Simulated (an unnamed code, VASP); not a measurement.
## One calculation of Te, two programs

```xyz
3
Lattice="4.3670 0.0000 0.0000 -2.1835 3.7819 0.0000 0.0000 0.0000 5.8040" Properties=species:S:1:pos:R:3 pbc="T T T"
Te    3.2534    0.0000    1.9347
Te   -1.6267    2.8175    3.8694
Te    0.5568    0.9644    0.0000
```

Change from the starting cell: volume scaled by 0.94.

Alike in both runs: task single point; functional PBE; k mesh 9 × 9 × 6; occupations fermi-dirac, width 0.08 eV; no spin polarisation.

|  | VASP | unnamed code |
| --- | --- | --- |
| version | VASP 6.6.1 | unnamed code |
| potentials or method | VASP PAW PBE potentials, release 64 (Te), cutoff 520 eV | all-electron LAPW, scalar-relativistic |

```tsv
	VASP	unnamed code	unnamed code less VASP
pressure (GPa)	7.2	7.1	-0.07
traceless stress, the component that is largest in VASP (GPa)	2.18	2.11	-0.073
rms of the force components (eV/Å)	0.649	0.630	-0.0196
```

Atom by atom the forces differ by 0.020 eV/Å (rms over components). The unnamed code ran all-electron here, and VASP with PAW potentials.

Neither program's run includes spin-orbit coupling.

Cost of the runs:

- unnamed code: 58 s of wall time on 1 thread of an Intel Xeon 6975P-C (Granite Rapids), started by `dft run input.yaml --threads 1 --pin off --max-ram 4096MiB --backend cpu --events-out ev --progress --plain --runs-dir out`.

Each run was timed once on a shared host, so it is rough. A run may also have computed things that aren't shown. The unnamed code was a development build.
